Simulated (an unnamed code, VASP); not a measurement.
# Two plane-wave programs on TaRu

The input INCAR:

```
SYSTEM = TaRu
ALGO = Normal
EDIFF = 1E-8
ENCUT = 420
GGA = CA
GGA_COMPAT = .FALSE.
ISIF = 2
ISMEAR = -1
LASPH = .TRUE.
LCHARG = .FALSE.
LEFG = .TRUE.
LREAL = .FALSE.
LWAVE = .FALSE.
NBANDS = 22
NELM = 120
PREC = Accurate
SIGMA = 0.15
```

The input KPOINTS:

```
k-points
0
G
  14 14 12
  0 0 0
```

File POSCAR:

```
TaRu
1.0
    3.0060130845      0.0000000000      0.0000000000
    0.0000000000      3.0060130845      0.0000000000
    0.0000000000      0.0000000000      3.3616253964
Ta Ru
1 1
Direct
    0.5000000000      0.5000000000      0.5000000000
    0.0000000000      0.0000000000      0.0000000000
```

Input for the unnamed code:

```yaml
crystal:
  lattice:
    - [3.0060130845, 0.0, 0.0]
    - [0.0, 3.0060130845, 0.0]
    - [0.0, 0.0, 3.3616253964]
  atoms:
    - { symbol: Ta, position: [0.5, 0.5, 0.5] }
    - { symbol: Ru, position: [0.0, 0.0, 0.0] }
basis:
  ecutwfc: 420
kpoints:
  mp_grid: { grid: [14, 14, 12] }
hamiltonian:
  xc: lda
scf:
  occupations: { method: fermi_dirac, width: 0.15 }
output:
  forces: true
  stress: true
  eigenvalues: true
  efg: {}
checkpoint:
  read: start.run
  write: ck
  compress: false
  write_wavefunctions: false
  write_every: 100000
```

Alike in both runs: task electric field gradients; functional LDA; k mesh 14 × 14 × 12; occupations fermi-dirac, width 0.15 eV; no spin polarisation.

|  | VASP | unnamed code |
| --- | --- | --- |
| version | VASP 6.6.1 | unnamed code |
| potentials or method | VASP PAW LDA potentials, release 64 (Ta_sv_GW, Ru_sv) | scalar-relativistic, plane waves, PAW |
| plane-wave cutoff (eV) | 420 | 420 |
| valence electrons in the cell | 29 | 29 |

The unnamed code gave:

* gap on the k mesh at the Fermi level (eV): none
* size of Vzz on the site where it differs most (V/Å²): 28.9

**Question.** What did VASP give for the same quantities?

**Answer.** gap on the k mesh at the Fermi level (eV): none; size of Vzz on the site where it differs most (V/Å²): 34.7.

LDA's correlation is that of Perdew and Zunger in VASP and of Perdew and Wang (1992) in the unnamed code. A gap of «none» marks a metal or a gap that the smearing closes.

Neither program's run includes spin-orbit coupling.

Cost of the runs:

- unnamed code: 4.4 s of wall time on 1 thread of an Intel Xeon 6975P-C (Granite Rapids), started by `dft run input.yaml --threads 1 --pin off --max-ram 3072MiB --backend cpu --events-out ev --progress --plain --runs-dir out`.

Each time is that of a single run on a host shared with other jobs, which can slow it. A time includes anything else that the run computed. The unnamed code was a development build.
